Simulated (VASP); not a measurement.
# TiTe2 (P-3m1) in VASP: single point with r2SCAN

Aim: the single point of TiTe2 with r2SCAN.

Program: VASP 6.6.1. These are calculated values, not measurements. Logs are shortened: lines on timing, memory, paths and dates and some standing lists are left out, and cuts for length are marked.

## (1) The cell of the first run

The structure is trigonal, space group P-3m1 (No. 164). The conventional cell has a = 3.777 Å, b = 3.777 Å, c = 6.498 Å, α = 90.00°, β = 90.00°, γ = 120.00°. Ti (site symmetry -3m) has 6 Te at 2.77 Å and 6 Ti at 3.78 Å within 3.8 Å. Within 3.8 Å of Te (site symmetry 3m) lie 3 Ti at 2.77 Å and 9 Te at 3.78 Å.

## (2) Single point, r2SCAN

POSCAR

```
TiTe2
1.0
    3.7770008876      0.0000000000      0.0000000000
   -1.8885004438      3.2709787188      0.0000000000
    0.0000000000      0.0000000000      6.4980000000
Ti Te
1 2
Direct
    0.0000000000      0.0000000000      0.0000000000
    0.6666666667      0.3333333333      0.2628000000
    0.3333333333      0.6666666667      0.7372000000
```

INCAR.step1

```
ALGO = Normal ; EDIFF = 1E-5
ENCUT = 550 ; GGA = PE
GGA_COMPAT = F ; ISMEAR = 0
LASPH = T ; LCHARG = F
LREAL = F ; LWAVE = T
NBANDS = 19 ; NELM = 120
PREC = Accurate ; SIGMA = 0.1
```

INCAR.step2

```
ALGO = Normal ; EDIFF = 1E-6
ENCUT = 550 ; GGA_COMPAT = F
ISIF = 2 ; ISMEAR = 0
ISTART = 1 ; LASPH = T
LCHARG = T ; LELF = T
LMIXTAU = T ; LREAL = F
LVHAR = T ; LWAVE = F
METAGGA = R2SCAN ; NBANDS = 19
NELM = 120 ; PREC = Accurate
SIGMA = 0.1
```

KPOINTS

```
k-points
0
Gamma
  6 6 4
```

Potentials or basis: VASP PAW PBE potentials, release 64 (Ti_sv, Te).

On the command line:

```console
$ cat potpaw_PBE.64/Ti_sv/POTCAR potpaw_PBE.64/Te/POTCAR > POTCAR
$ cp INCAR.step1 INCAR
$ mpirun -np 1 vasp_std > vasp.out
$ cp INCAR.step2 INCAR
$ mpirun -np 1 vasp_std > vasp.out
```

OUTCAR:

```text
EDIFF = 1E-6
   ENCUT = 550
   ISIF = 2
   ISMEAR = 0
   ISTART = 1
   LASPH = T
   LREAL = F
   METAGGA = R2SCAN
   NELM = 120
   PREC = Accurate

 ion  position               nearest neighbor table
   1  0.000  0.000  0.000-   2 2.77   3 2.77   2 2.77   3 2.77   2 2.77   3 2.77
   2  0.667  0.333  0.263-   1 2.77   1 2.77   1 2.77
   3  0.333  0.667  0.737-   1 2.77   1 2.77   1 2.77

  LATTYP: Found a hexagonal cell.
 ALAT       =     3.7770008876
 C/A-ratio  =     1.7204126219

  Lattice vectors:

 A1 = (   3.7770008876,   0.0000000000,   0.0000000000)
 A2 = (  -1.8885004438,   3.2709787188,   0.0000000000)
 A3 = (   0.0000000000,   0.0000000000,   6.4980000000)

Analysis of symmetry for initial positions (statically):
=====================================================================
 Subroutine PRICEL returns:
 Original cell was already a primitive cell.

 Routine SETGRP: Setting up the symmetry group for a
 hexagonal supercell.

 Subroutine GETGRP returns: Found 12 space group operations
 (whereof 12 operations were pure point group operations)
 out of a pool of 24 trial point group operations.

The static configuration has the point symmetry D_3d.

Analysis of symmetry for dynamics (positions and initial velocities):
=====================================================================
 Subroutine PRICEL returns:
 Original cell was already a primitive cell.

 Routine SETGRP: Setting up the symmetry group for a
 hexagonal supercell.

 Subroutine GETGRP returns: Found 12 space group operations
 (whereof 12 operations were pure point group operations)
 out of a pool of 24 trial point group operations.

The dynamic configuration has the point symmetry D_3d.

 Subroutine INISYM returns: Found 12 space group operations
 (whereof 12 operations are pure point group operations),
 and found     1 'primitive' translations

----------------------------------------------------------------------------------------

                                     Primitive cell

  volume of cell :      80.2795

  direct lattice vectors                    reciprocal lattice vectors
     3.777000888  0.000000000  0.000000000     0.264760330  0.152859448  0.000000000
    -1.888500444  3.270978719  0.000000000     0.000000000  0.305718895  0.000000000
     0.000000000  0.000000000  6.498000000     0.000000000  0.000000000  0.153893506

  length of vectors
     3.777000888  3.777000888  6.498000000     0.305718895  0.305718895  0.153893506

  position of ions in fractional coordinates (direct lattice)
     0.000000000  0.000000000  0.000000000
     0.666666667  0.333333333  0.262800000
     0.333333333  0.666666667  0.737200000

  ion indices of the primitive-cell ions
   primitive index   ion index
                 1           1
                 2           2
                 3           3

----------------------------------------------------------------------------------------

 KPOINTS: k-points

Automatic generation of k-mesh.
 Grid dimensions read from file:
 generate k-points for:    6    6    4

 Generating k-lattice:

  Cartesian coordinates                     Fractional coordinates (reciprocal lattice)
     0.044126722  0.025476575  0.000000000     0.166666667  0.000000000  0.000000000
     0.000000000  0.050953149  0.000000000     0.000000000  0.166666667  0.000000000
     0.000000000  0.000000000  0.038473376     0.000000000  0.000000000  0.250000000

  Length of vectors
     0.050953149  0.050953149  0.038473376

  Shift w.r.t. Gamma in fractional coordinates (k-lattice)
     0.000000000  0.000000000  0.000000000

 Subroutine IBZKPT returns following result:
 ===========================================

 Found     24 irreducible k-points:

 Following reciprocal coordinates:
            Coordinates               Weight
  0.000000  0.000000  0.000000      1.000000
  0.166667  0.000000  0.000000      6.000000
  0.333333  0.000000  0.000000      6.000000
  0.500000  0.000000  0.000000      3.000000
  0.166667  0.166667  0.000000      6.000000
  0.333333  0.166667  0.000000     12.000000
[... 16 lines left out ...]
  0.333333  0.166667  0.500000     12.000000
  0.333333  0.333333  0.500000      2.000000
   k-points           NKPTS =     24   k-points in BZ     NKDIM =     24   number of bands    NBANDS=     19
   number of dos      NEDOS =    301   number of ions     NIONS =      3
   total plane-waves  NPLWV =  45000
   dimension x,y,z NGX =    30 NGY =   30 NGZ =   50
   dimension x,y,z NGXF=    60 NGYF=   60 NGZF=  100
   ions per type =               1   2
   NGX,Y,Z   is equivalent  to a cutoff of  13.20, 13.20, 12.79 a.u.
   NGXF,Y,Z  is equivalent  to a cutoff of  26.41, 26.41, 25.58 a.u.
 SYSTEM =  unknown system
   PREC   = accura    normal or accurate (medium, high low for compatibility)
   ISTART =      1    job   : 0-new  1-cont  2-samecut
   ICHARG =      0    charge: 1-file 2-atom 10-const
   ISPIN  =      1    spin polarized calculation?
   LNONCOLLINEAR =      F non collinear calculations
   LSORBIT =      F    spin-orbit coupling
   LASPH  =      T    aspherical Exc in radial PAW
   ENCUT  =  550.0 eV  40.42 Ry    6.36 a.u.   7.22  7.22 12.43*2*pi/ulx,y,z
   NELM   =    120;   NELMIN=  2; NELMDL=  0     # of ELM steps
   EDIFF  = 0.1E-05   stopping-criterion for ELM
   LREAL  =      F    real-space projection
   EDIFFG = 0.1E-04   stopping-criterion for IOM
   NSW    =      0    number of steps for IOM
   IBRION =     -1    ionic relax: 0-MD 1-quasi-New 2-CG
   NFREE  =      0    steps in history (QN), initial steepest desc. (CG)
   ISIF   =      2    stress and relaxation
   ISYM   =      2    0-nonsym 1-usesym 2-fastsym
   POTIM  = 0.5000    time-step for ionic-motion
   TEBEG  =    0.0;   TEEND  =   0.0 temperature during run
   PSTRESS=    0.0 pullay stress
   NELECT =      24.0000    total number of electrons
   NUPDOWN=      -1.0000    fix difference up-down
   EMIN   =  10.00;   EMAX   =-10.00  energy-range for DOS
   EFERMI =   0.00;   METHOD = LEGACY
   ISMEAR =     0;   SIGMA  =   0.10  broadening in eV -4-tet -1-fermi 0-gaus
   EFERMI_NEDOS =   21; number of points for ismear=-14 and -15
   IALGO  =     38    algorithm
   IMIX   =      4    mixing-type and parameters
     AMIX     =   0.40;   BMIX     =  1.00
     AMIX_MAG =   1.60;   BMIX_MAG =  1.00
  volume/ion in A,a.u.               =      26.76       180.58
  Fermi-wavevector in a.u.,A,eV,Ry     =   1.094655  2.068597 16.303433  1.198269
  Thomas-Fermi vector in A             =   2.230963
   LORBIT       =      0    0 simple, 1 ext, 2 COOP (PROOUT), +10 PAW based schemes
   METAGGA = R2SCAN    functional components
   LHFCALC =     F    Hartree Fock is set to
   AEXX    =    0.0000 exact exchange contribution
   IVDW    =     0    specifies the selected vdW correction
   LEPSILON=     F    determine dielectric tensor
   LRPA    =     F    only Hartree local field effects (RPA)
 non-spin polarized calculation
 Gauss-broadening in eV      SIGMA  =   0.10
  energy-cutoff  :      550.00
  volume of cell :       80.28
 maximum number of plane-waves:      2367
 NGX is ok and might be reduce to    30

 number of electron      24.0000001 magnetization

 Free energy of the ion-electron system (eV)
  ---------------------------------------------------
  ext. energy  EPLUGINS =         0.00000000
  ---------------------------------------------------
  free energy    TOTEN  =       -66.25754557 eV

  energy without entropy =      -66.24887413  energy(sigma->0) =      -66.25320985

 E-fermi :   6.8188     XC(G=0): -10.3467

 val. band max:        6.8070748997   @ k =   0.5000   0.0000   0.2500
 cond. band min:       6.8208269322   @ k =   0.1667   0.0000   0.0000
 fundamental gap:      0.0137520325
 Fermi energy:         6.8188078466

 k-point     1 :       0.0000    0.0000    0.0000
  band No.  band energies     occupation
      1     -53.2183      2.00000
      2     -28.4253      2.00000
      3     -28.4253      2.00000
      4     -28.3939      2.00000
      5      -6.1853      2.00000
      6      -4.5974      2.00000
[... 11 lines left out ...]
     18      12.4001      0.00000
     19      13.5157      0.00000

 k-point     2 :       0.1667    0.0000    0.0000
  band No.  band energies     occupation
      1     -53.2175      2.00000
      2     -28.4363      2.00000
      3     -28.4278      2.00000
      4     -28.3913      2.00000
      5      -5.8675      2.00000
      6      -4.4385      2.00000
[... 11 lines left out ...]
     18      13.3116      0.00000
     19      14.3662      0.00000

 k-point     3 :       0.3333    0.0000    0.0000
  band No.  band energies     occupation
      1     -53.2159      2.00000
      2     -28.4580      2.00000
      3     -28.4328      2.00000
      4     -28.3861      2.00000
      5      -5.0438      2.00000
      6      -4.1213      2.00000
[... 11 lines left out ...]
     18      12.6685      0.00000
     19      13.1111      0.00000

 k-point     4 :       0.5000    0.0000    0.0000
  band No.  band energies     occupation
      1     -53.2151      2.00000
      2     -28.4689      2.00000
      3     -28.4353      2.00000
      4     -28.3835      2.00000
      5      -4.3220      2.00000
      6      -4.1243      2.00000
[... 11 lines left out ...]
     18      12.5820      0.00000
     19      12.7733      0.00000

 k-point     5 :       0.1667    0.1667    0.0000
  band No.  band energies     occupation
      1     -53.2163      2.00000
      2     -28.4505      2.00000
      3     -28.4337      2.00000
      4     -28.3874      2.00000
      5      -5.2924      2.00000
      6      -4.1903      2.00000
[... 11 lines left out ...]
     18      13.3071      0.00000
     19      14.2727      0.00000

 k-point     6 :       0.3333    0.1667    0.0000
  band No.  band energies     occupation
      1     -53.2151      2.00000
      2     -28.4632      2.00000
      3     -28.4410      2.00000
      4     -28.3835      2.00000
      5      -4.4576      2.00000
      6      -4.0000      2.00000
[... 11 lines left out ...]
     18      11.9337      0.00000
     19      14.1430      0.00000

 k-point     7 :       0.3333    0.3333    0.0000
  band No.  band energies     occupation
      1     -53.2147      2.00000
      2     -28.4554      2.00000
      3     -28.4554      2.00000
      4     -28.3822      2.00000
      5      -4.0260      2.00000
      6      -4.0260      2.00000
[... 11 lines left out ...]
     18      11.0333      0.00000
     19      15.4133      0.00000

 k-point     8 :       0.0000    0.0000    0.2500
  band No.  band energies     occupation
      1     -53.2183      2.00000
      2     -28.4253      2.00000
      3     -28.4253      2.00000
      4     -28.3940      2.00000
      5      -6.0175      2.00000
      6      -4.9064      2.00000
[... 256 lines left out ...]
 k-point    20 :       0.3333    0.0000    0.5000
  band No.  band energies     occupation
      1     -53.2159      2.00000
      2     -28.4580      2.00000
      3     -28.4328      2.00000
      4     -28.3861      2.00000
      5      -4.6816      2.00000
      6      -4.5603      2.00000
[... 11 lines left out ...]
     18      12.0967      0.00000
     19      12.5155      0.00000

 k-point    21 :       0.5000    0.0000    0.5000
  band No.  band energies     occupation
      1     -53.2151      2.00000
      2     -28.4689      2.00000
      3     -28.4353      2.00000
      4     -28.3835      2.00000
      5      -4.3412      2.00000
      6      -4.0678      2.00000
[... 11 lines left out ...]
     18      11.3072      0.00000
     19      11.8385      0.00000

 k-point    22 :       0.1667    0.1667    0.5000
  band No.  band energies     occupation
      1     -53.2163      2.00000
      2     -28.4505      2.00000
      3     -28.4337      2.00000
      4     -28.3874      2.00000
      5      -4.8347      2.00000
      6      -4.7719      2.00000
[... 11 lines left out ...]
     18      13.6564      0.00000
     19      13.8687      0.00000

 k-point    23 :       0.3333    0.1667    0.5000
  band No.  band energies     occupation
      1     -53.2151      2.00000
      2     -28.4632      2.00000
      3     -28.4410      2.00000
      4     -28.3835      2.00000
      5      -4.3015      2.00000
      6      -4.1536      2.00000
[... 11 lines left out ...]
     18      12.3136      0.00000
     19      12.8031      0.00000

 k-point    24 :       0.3333    0.3333    0.5000
  band No.  band energies     occupation
      1     -53.2147      2.00000
      2     -28.4554      2.00000
      3     -28.4554      2.00000
      4     -28.3822      2.00000
      5      -4.0170      2.00000
      6      -4.0170      2.00000
[... 11 lines left out ...]
     18      12.8558      0.00000
     19      12.8558      0.00000

------------------------ aborting loop because EDIFF is reached ----------------------------------------

  FORCE on cell =-STRESS in cart. coord.  units (eV):
  Direction    XX          YY          ZZ          XY          YZ          ZX
  --------------------------------------------------------------------------------------
  -------------------------------------------------------------------------------------
  Total        0.6012932      0.6012932      0.3428040     -0.0000000      0.0000000      0.0000000
  in kB       12.0003071     12.0003071      6.8415102     -0.0000000      0.0000000      0.0000000
  external PRESSURE =      10.2807081 kB  Pullay stress =       0.0000000 kB

 VOLUME and BASIS-vectors are now :
 -----------------------------------------------------------------------------
  energy-cutoff  :      550.00
  volume of cell :       80.28
      direct lattice vectors                 reciprocal lattice vectors
     3.777000888  0.000000000  0.000000000     0.264760330  0.152859448  0.000000000
    -1.888500444  3.270978719  0.000000000     0.000000000  0.305718895  0.000000000
     0.000000000  0.000000000  6.498000000     0.000000000  0.000000000  0.153893506

 POSITION                                       TOTAL-FORCE (eV/Angst)
 -----------------------------------------------------------------------------------
      0.00000      0.00000      0.00000        -0.000000      0.000000      0.000000
      1.88850      1.09033      1.70767        -0.000000      0.000000     -0.206986
     -0.00000      2.18065      4.79033         0.000000     -0.000000      0.206986
 -----------------------------------------------------------------------------------
    total drift:                               -0.000000      0.000000      0.000000

  FREE ENERGIE OF THE ION-ELECTRON SYSTEM (eV)
  ---------------------------------------------------
  free  energy   TOTEN  =       -66.2575455692 eV

  energy  without entropy=      -66.2488741262  energy(sigma->0) =      -66.25320985
```

It took 3 min on 1 thread of Intel Xeon 8481C, shared host; peak memory 0.23 GiB.

Results:

```
Free energy            : -66.2575 eV
Pressure               : 1.0 GPa
Largest force          : 0.207 eV/Å
Band gap on the k mesh : zero (bands 12 and 13 overlap by 0.65 eV)
```

Forces on the atoms (eV/Å):
```
Ti   0.000  0.000  0.000
Te   0.000  0.000 -0.207
Te   0.000  0.000  0.207
```

Stress tensor (GPa, compression positive):
```
1.20 0.00 0.00
0.00 1.20 0.00
0.00 0.00 0.68
```

Caveat: the PAW data sets were made with another functional, which shifts forces and pressure a little; spin-orbit coupling is left out, which moves the levels of the heavy elements.
